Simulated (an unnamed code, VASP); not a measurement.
# ZrW11S24 in VASP and in the unnamed code

```
Zr W S
1.0
     6.36000    0.00000    0.00000
    -4.77000    8.26188    0.00000
     0.00000    0.00000   12.50000
Zr W S
1 11 24
Direct
  0.16795 0.22344 0.25000
  0.16691 0.55887 0.25000
  0.17135 0.88746 0.25000
  0.66223 0.21834 0.25000
  0.67378 0.56071 0.25000
  0.65885 0.88572 0.25000
  0.33320 0.11098 0.75000
  0.33322 0.44429 0.75000
  0.33322 0.77762 0.75000
  0.83320 0.11098 0.75000
  0.83311 0.44421 0.75000
  0.83322 0.77764 0.75000
  0.16654 0.22212 0.62449
  0.16653 0.55536 0.62454
  0.16667 0.88881 0.62455
  0.66644 0.22194 0.62448
  0.66657 0.55544 0.62452
  0.66654 0.88880 0.62453
  0.33741 0.10485 0.12203
  0.34411 0.45785 0.12256
  0.33067 0.77589 0.12321
  0.81836 0.10434 0.12252
  0.83232 0.44285 0.12556
  0.83772 0.78160 0.12515
  0.16654 0.22212 0.87551
  0.16653 0.55536 0.87546
  0.16667 0.88881 0.87545
  0.66644 0.22194 0.87552
  0.66657 0.55544 0.87548
  0.66654 0.88880 0.87547
  0.33741 0.10485 0.37797
  0.34411 0.45785 0.37744
  0.33067 0.77589 0.37679
  0.81836 0.10434 0.37748
  0.83232 0.44285 0.37444
  0.83772 0.78160 0.37485
```

Alike in both runs: task electric field gradients; functional r2SCAN; k mesh 4 × 3 × 2; occupations fermi-dirac, width 0.01 eV; no spin polarisation.

|  | VASP | unnamed code |
| --- | --- | --- |
| version | VASP 6.6.1 | unnamed code |
| potentials or method | VASP PAW PBE potentials, release 64 (Zr_sv, W_sv, S) | plane-wave PAW, scalar-relativistic |
| plane-wave cutoff (eV) | 520 | 500 |
| valence electrons in the cell | 310 | 310 |

The unnamed code gave:

* pressure (GPa): 1.8
* traceless stress, the component that is largest in VASP (GPa): -2.91
* rms of the force components (eV/Å): 0.120
* size of Vzz on the site where it differs most (V/Å²): 172.3

Problem. Which values does VASP return?

Solution. Pressure (GPa): 2.0; traceless stress, the component that is largest in VASP (GPa): -2.93; rms of the force components (eV/Å): 0.110; size of Vzz on the site where it differs most (V/Å²): 150.2.

VASP's potentials were made for PBE, not for r2SCAN. Atom by atom the forces differ by 0.010 eV/Å (rms over components).

Neither program's run includes spin-orbit coupling.

Cost of the runs:

- unnamed code: 137 s of wall time on 4 threads of an Intel Xeon Platinum 8488C (Sapphire Rapids), started by `dft run input.yaml --threads 4 --pin off --max-ram 8192MiB --backend cpu --events-out ev --progress --plain --runs-dir out`.

Each run was timed once on a host shared with other jobs, which can slow it. A time includes anything else that the run computed. The unnamed code was a development build.
